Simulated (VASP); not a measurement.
Write the native input for VASP 6.6.1 that does the following.

```
Task                   : single point
Functional             : PBEsol
Potentials or basis    : VASP PAW PBE potentials, release 64 (Pb_d, Se)
Cutoff                 : 520 eV
k mesh                 : 6 × 6 × 8
Occupations            : gaussian, width 0.05 eV
Spin                   : no spin polarisation
Dipole correction      : no
Further INCAR settings : ALGO = Normal; EDIFF = 1e-06; NBANDS = 28
```

The structure of PbSe lies in POSCAR:

```
PbSe
1.0
    5.2653585965      0.0000000000      0.0000000000
    0.0000000000      5.2653585965      0.0000000000
    0.0000000000      0.0000000000      4.0421740626
Pb Se
2 2
Direct
    0.5000000000      0.0000000000      0.3385826611
    0.0000000000      0.5000000000      0.6614173389
    0.0000000000      0.0000000000      0.0000000000
    0.5000000000      0.5000000000      0.0000000000
```

These files were run (other wordings do the same):

INCAR

```
SYSTEM = PbSe
PREC = Accurate ; ENCUT = 520
EDIFF = 1E-6 ; ISMEAR = 0
SIGMA = 0.05 ; LREAL = .False.
LASPH = .True. ; NELM = 100
ALGO = Normal ; ISIF = 2
LWAVE = .False. ; LCHARG = .False.
GGA = PS ; NBANDS = 28
```

KPOINTS

```
Automatic mesh
0
Gamma
  6 6 8
  0 0 0
```

Potentials or basis: VASP PAW PBE potentials, release 64 (Pb_d, Se).

Command:

```bash
$ cat potpaw_PBE.64/Pb_d/POTCAR potpaw_PBE.64/Se/POTCAR > POTCAR
$ mpirun -np 1 vasp_std > vasp.out
```

Results of the run:

```
Pressure               : -0.5 GPa
Largest force          : 0.008 eV/Å
Band gap on the k mesh : 0.21 eV (least direct gap 0.65 eV)
```

Caveat: the PAW data sets were made with another functional, which shifts forces and pressure a little; spin-orbit coupling is left out, which moves the levels of the heavy elements.

It took 90 s on 1 thread of Intel(R) Xeon(R) Platinum 8488C (Sapphire Rapids), on a shared host, peak memory 0.29 GiB.
